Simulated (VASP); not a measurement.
# Mo (Im-3m) in VASP: notebook

Runs on Mo. Level: LDA. Tasks: relaxation of cell and atoms, single point.

Program: VASP 6.6.1. These are calculated values, not measurements. Logs are shortened: lines on timing, memory, paths and dates and some standing lists are left out, and cuts for length are marked.

### Step 1. The cell of the first run

It takes space group Im-3m (No. 229, cubic). Conventional cell: a = 3.114 Å, b = 3.114 Å, c = 3.114 Å, α = 90.00°, β = 90.00°, γ = 90.00°. Within 3.6 Å of Mo (site symmetry m-3m) lie 14 Mo at 2.70 to 3.11 Å.

### Step 2. Relaxation of cell and atoms, LDA

Input file INCAR:

```
ALGO = Normal ; EDIFF = 1E-7
EDIFFG = -0.001 ; ENCUT = 500
GGA_COMPAT = F ; IBRION = 2
ISIF = 3 ; ISMEAR = -1
LASPH = T ; LCHARG = F
LREAL = F ; LWAVE = F
NELM = 120 ; NELMIN = 4
NSW = 80 ; PREC = Accurate
SIGMA = 0.15
```

Input file KPOINTS:

```
k-points
0
Gamma
  16 16 16
```

Input file POSCAR:

```
Mo
1.0
   -1.5569582855      1.5569582855      1.5569582855
    1.5569582855     -1.5569582855      1.5569582855
    1.5569582855      1.5569582855     -1.5569582855
Mo
1
Direct
    0.0000000000      0.0000000000      0.0000000000
```

Potentials or basis: VASP PAW LDA potentials, release 64 (Mo_sv).

Command:

```
$ cat potpaw_LDA.64/Mo_sv/POTCAR > POTCAR
$ mpirun -np 1 vasp_std > vasp.out
```

OUTCAR:

```text
EDIFF = 1E-7
   EDIFFG = -0.001
   ENCUT = 500
   IBRION = 2
   ISIF = 3
   ISMEAR = -1
   LASPH = T
   LREAL = F
   NELM = 120
   NELMIN = 4
   NSW = 80
   PREC = Accurate

 ion  position               nearest neighbor table
   1  0.000  0.000  0.000-

  LATTYP: Found a body centered cubic cell.
 ALAT       =     3.1139165710

  Lattice vectors:

 A1 = (  -1.5569582855,   1.5569582855,   1.5569582855)
 A2 = (   1.5569582855,  -1.5569582855,   1.5569582855)
 A3 = (   1.5569582855,   1.5569582855,  -1.5569582855)

Analysis of symmetry for initial positions (statically):
=====================================================================
 Subroutine PRICEL returns:
 Original cell was already a primitive cell.

 Routine SETGRP: Setting up the symmetry group for a
 body centered cubic supercell.

 Subroutine GETGRP returns: Found 48 space group operations
 (whereof 48 operations were pure point group operations)
 out of a pool of 48 trial point group operations.

The static configuration has the point symmetry O_h .

Analysis of symmetry for dynamics (positions and initial velocities):
=====================================================================
 Subroutine PRICEL returns:
 Original cell was already a primitive cell.

 Routine SETGRP: Setting up the symmetry group for a
 body centered cubic supercell.

 Subroutine GETGRP returns: Found 48 space group operations
 (whereof 48 operations were pure point group operations)
 out of a pool of 48 trial point group operations.

The dynamic configuration has the point symmetry O_h .

 Subroutine INISYM returns: Found 48 space group operations
 (whereof 48 operations are pure point group operations),
 and found     1 'primitive' translations

----------------------------------------------------------------------------------------

                                     Primitive cell

  volume of cell :      15.0970

  direct lattice vectors                    reciprocal lattice vectors
    -1.556958285  1.556958285  1.556958285     0.000000000  0.321138983  0.321138983
     1.556958285 -1.556958285  1.556958285     0.321138983  0.000000000  0.321138983
     1.556958285  1.556958285 -1.556958285     0.321138983  0.321138983  0.000000000

  length of vectors
     2.696730856  2.696730856  2.696730856     0.454159105  0.454159105  0.454159105

  position of ions in fractional coordinates (direct lattice)
[... 90 lines left out ...]
   EMIN   =  10.00;   EMAX   =-10.00  energy-range for DOS
   EFERMI =   0.00;   METHOD = LEGACY
   ISMEAR =    -1;   SIGMA  =   0.15  broadening in eV -4-tet -1-fermi 0-gaus
   EFERMI_NEDOS =   21; number of points for ismear=-14 and -15
   IALGO  =     38    algorithm
   IMIX   =      4    mixing-type and parameters
     AMIX     =   0.40;   BMIX     =  1.00
     AMIX_MAG =   1.60;   BMIX_MAG =  1.00
  volume/ion in A,a.u.               =      15.10       101.88
  Fermi-wavevector in a.u.,A,eV,Ry     =   1.596445  3.016843 34.676292  2.548636
  Thomas-Fermi vector in A             =   2.694206
   LORBIT       =      0    0 simple, 1 ext, 2 COOP (PROOUT), +10 PAW based schemes
   GGA     = CA    functional components
   LHFCALC =     F    Hartree Fock is set to
   AEXX    =    0.0000 exact exchange contribution
   IVDW    =     0    specifies the selected vdW correction
   LEPSILON=     F    determine dielectric tensor
   LRPA    =     F    only Hartree local field effects (RPA)
 conjugate gradient relaxation of ions
 non-spin polarized calculation
  energy-cutoff  :      500.00
  volume of cell :       15.10
 maximum number of plane-waves:       395
   NGX =  9   NGY =  9   NGZ =  9

--------------------------------------- Ionic step        1  -------------------------------------------

 number of electron      13.9999996 magnetization

 Free energy of the ion-electron system (eV)
  ---------------------------------------------------
  ext. energy  EPLUGINS =         0.00000000
  ---------------------------------------------------
  free energy    TOTEN  =       -12.15696109 eV

  energy without entropy =      -12.11157301  energy(sigma->0) =      -12.13426705

------------------------ aborting loop because EDIFF is reached ----------------------------------------

  FORCE on cell =-STRESS in cart. coord.  units (eV):
  Direction    XX          YY          ZZ          XY          YZ          ZX
  --------------------------------------------------------------------------------------
  -------------------------------------------------------------------------------------
  Total        0.0460433      0.0460433      0.0460433     -0.0000000      0.0000000      0.0000000
  in kB        4.8863714      4.8863714      4.8863714     -0.0000000      0.0000000      0.0000000
  external PRESSURE =       4.8863714 kB  Pullay stress =       0.0000000 kB
[... 57 lines left out ...]
--------------------------------------- Ionic step        3  -------------------------------------------

 number of electron      13.9999996 magnetization

 Free energy of the ion-electron system (eV)
  ---------------------------------------------------
  ext. energy  EPLUGINS =         0.00000000
  ---------------------------------------------------
  free energy    TOTEN  =       -12.15700073 eV

  energy without entropy =      -12.11153863  energy(sigma->0) =      -12.13426968

 E-fermi :  13.0000     XC(G=0): -13.7883

 val. band max:       12.9897216726   @ k =  -0.1875   0.1875   0.0625
 cond. band min:      13.0268465863   @ k =  -0.1250   0.1250   0.1250
 fundamental gap:      0.0371249137
 Fermi energy:        12.9999905302

 k-point     1 :       0.0000    0.0000    0.0000
  band No.  band energies     occupation
      1     -47.9261      2.00000
      2     -21.2852      2.00000
      3     -21.2852      2.00000
      4     -21.2852      2.00000
      5       5.6769      2.00000
      6      11.5736      1.99985
      7      11.5736      1.99985
      8      11.5736      1.99985
      9      14.6999      0.00002
     10      14.6999      0.00002
     11      27.8805      0.00000
[... 309 lines left out ...]
 k-point    24 :       0.2500    0.1875   -0.0000
  band No.  band energies     occupation
      1     -47.6524      2.00000
      2     -22.5239      2.00000
      3     -21.7987      2.00000
      4     -21.4229      2.00000
      5       8.7006      2.00000
      6       9.9595      2.00000
      7      11.1901      1.99999
      8      14.1191      0.00115
      9      15.5226      0.00000
     10      17.8871      0.00000
     11      26.5467      0.00000

 [... further k-points ...]
[... 5 lines left out ...]
  --------------------------------------------------------------------------------------
  -------------------------------------------------------------------------------------
  Total       -0.0003498     -0.0003498     -0.0003498      0.0000000      0.0000000      0.0000000
  in kB       -0.0370651     -0.0370651     -0.0370651      0.0000000      0.0000000      0.0000000
  external PRESSURE =      -0.0370651 kB  Pullay stress =       0.0000000 kB
[... 16 lines left out ...]
  FREE ENERGIE OF THE ION-ELECTRON SYSTEM (eV)
  ---------------------------------------------------
  free  energy   TOTEN  =       -12.1570007264 eV

  energy  without entropy=      -12.1115386332  energy(sigma->0) =      -12.13426968

 reached required accuracy - stopping structural energy minimisation
```

CONTCAR:

```text
Mo
   1.00000000000000
    -1.5578382455102942    1.5578382455102942    1.5578382455102942
     1.5578382455102942   -1.5578382455102942    1.5578382455102942
     1.5578382455102942    1.5578382455102942   -1.5578382455102942
  Mo
     1
Direct
     0.0000000000000000    0.0000000000000000    0.0000000000000000

  0.00000000E+00  0.00000000E+00  0.00000000E+00
```

Wall time 63 s (1 thread of Intel Xeon 8481C, shared host); peak memory 0.13 GiB.

Results:

```
Free energy                           : -12.1570 eV
Relaxed volume                        : 15.12 Å³/atom
Relaxed cell                          : a = 2.698 Å, b = 2.698 Å, c = 2.698 Å, α = 109.47°, β = 109.47°, γ = 109.47°
Space group after relaxing (to 0.1 Å) : Im-3m (No. 229)
Energy gained by relaxing             : 0.0 meV/atom
Ionic steps                           : 3
Pressure after relaxing               : 0.0 GPa
Band gap on the k mesh                : zero (bands 7 and 8 overlap by 5.64 eV)
```

Final structure:
```cif
data_structure
_symmetry_space_group_name_H-M 'P 1'
_symmetry_Int_Tables_number 1
_cell_length_a 2.6983
_cell_length_b 2.6983
_cell_length_c 2.6983
_cell_angle_alpha 109.471
_cell_angle_beta 109.471
_cell_angle_gamma 109.471
_cell_volume 15.12
loop_
_atom_site_label
_atom_site_type_symbol
_atom_site_fract_x
_atom_site_fract_y
_atom_site_fract_z
_atom_site_occupancy
Mo1 Mo 0.00000 0.00000 0.00000 1
```

[end of part 1 of 2]

The gap in the log of VASP goes by the Fermi energy; the results here count the filled bands.